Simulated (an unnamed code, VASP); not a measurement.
TePb: VASP beside the unnamed code

Contents of INCAR:

```
SYSTEM = TePb
PREC     = Accurate       ! precision mode
ENCUT    = 600            ! plane-wave cutoff, eV
EDIFF    = 1E-6           ! SCF threshold, eV
ISMEAR   = -1             ! smearing method
SIGMA    = 0.05           ! smearing width, eV
LREAL    = .False.        ! projectors in reciprocal space
LASPH    = .True.         ! aspherical terms in the spheres
NELM     = 100            ! most SCF steps
ALGO     = Normal         ! electronic algorithm
ISIF     = 3              ! what is computed and relaxed
LWAVE    = .False.        ! write WAVECAR
LCHARG   = .False.        ! write CHGCAR
GGA      = B5             ! functional
ALDAX    = 1.0          
AGGAX    = 1.0          
AGGAC    = 1.0          
ALDAC    = 0.0          
IVDW     = 13             ! dispersion correction
VDW_S6   = 1.0          
VDW_S8   = 2.34076671   
VDW_A1   = 0.44488865   
VDW_A2   = 4.0933009    
IBRION   = 2              ! ionic algorithm
NSW      = 60             ! ionic steps
EDIFFG   = -0.01          ! ionic threshold
```

File KPOINTS:

```
Automatic mesh
0
Gamma
  7 7 7
  0 0 0
```

File POSCAR:

```
TePb
1.0
    4.0022870000      0.0000000000      0.0000000000
    0.0000000000      4.0022870000      0.0000000000
    0.0000000000      0.0000000000      4.0022870000
Pb Te
1 1
Direct
    0.0000000000      0.0000000000      0.0000000000
    0.5000000000      0.5000000000      0.5000000000
```

input.yaml

```yaml
crystal:
  lattice:
    - [4.002287, 0.0, 0.0]
    - [0.0, 4.002287, 0.0]
    - [0.0, 0.0, 4.002287]
  atoms:
    - { symbol: Pb, position: [0.0, 0.0, 0.0] }
    - { symbol: Te, position: [0.5, 0.5, 0.5] }
hamiltonian:
  xc: blyp
  pseudopotentials: { kind: paw }
  dispersion: d4
kpoints:
  mp_grid: { grid: [7, 7, 7] }
scf:
  occupations: { method: fermi_dirac, width: 0.05 }
output:
  forces: true
  stress: true
relax:
  f_tol: 0.01
  max_steps: 40
  cell: { stress_tol: 0.05 }
```

Alike in both runs: task relaxation of cell and atoms; functional BLYP; dispersion D4; k mesh 7 × 7 × 7; occupations fermi-dirac, width 0.05 eV; no spin polarisation.

```csv
,VASP,unnamed code
version,VASP 6.6.1,unnamed code
potentials or method,"VASP PAW PBE potentials, release 64 (Pb_d, Te)",unnamed-code PAW
plane-wave cutoff (eV),600,420
valence electrons in the cell,20,30
```

VASP gave:

- relaxed volume (Å³/atom): 38.47
- relaxed length of the cell vector where the two differ most in proportion (Å): 4.253

What did the unnamed code give for the same quantities?

Relaxed volume (Å³/atom): 32.71; relaxed length of the cell vector where the two differ most in proportion (Å): 4.029.

VASP's potentials were made for PBE, not for BLYP. VASP's potentials hold 20 valence electrons a cell and the unnamed code's 30, so a difference there can come from the potentials and not from the codes.

Spin-orbit coupling is off throughout. Noted on VASP's run: the volume moved by over 15 %. Noted on the unnamed code's run: the plane-wave basis is chosen anew once the cell has moved, so the energies of steps on either side of that aren't comparable.

Time and hardware:

|  | VASP | unnamed code |
| --- | --- | --- |
| wall time | not given | 13 s |
| run on | 1 core | 2 threads |
| processor | Intel Xeon 8259CL | Intel Xeon at 2.7 GHz |
| launch command | `mpirun -np 1 vasp_std > vasp.out` | `dft run input.yaml --threads 2 --pin off --max-ram 5632MiB --backend cpu --events-out ev --progress --plain --runs-dir out` |

Each time is that of a single run on a host shared with other jobs, which can slow it. The unnamed code's time covers its whole relaxation, of 12 steps. The unnamed code was a development build. These times show the scale of the cost.
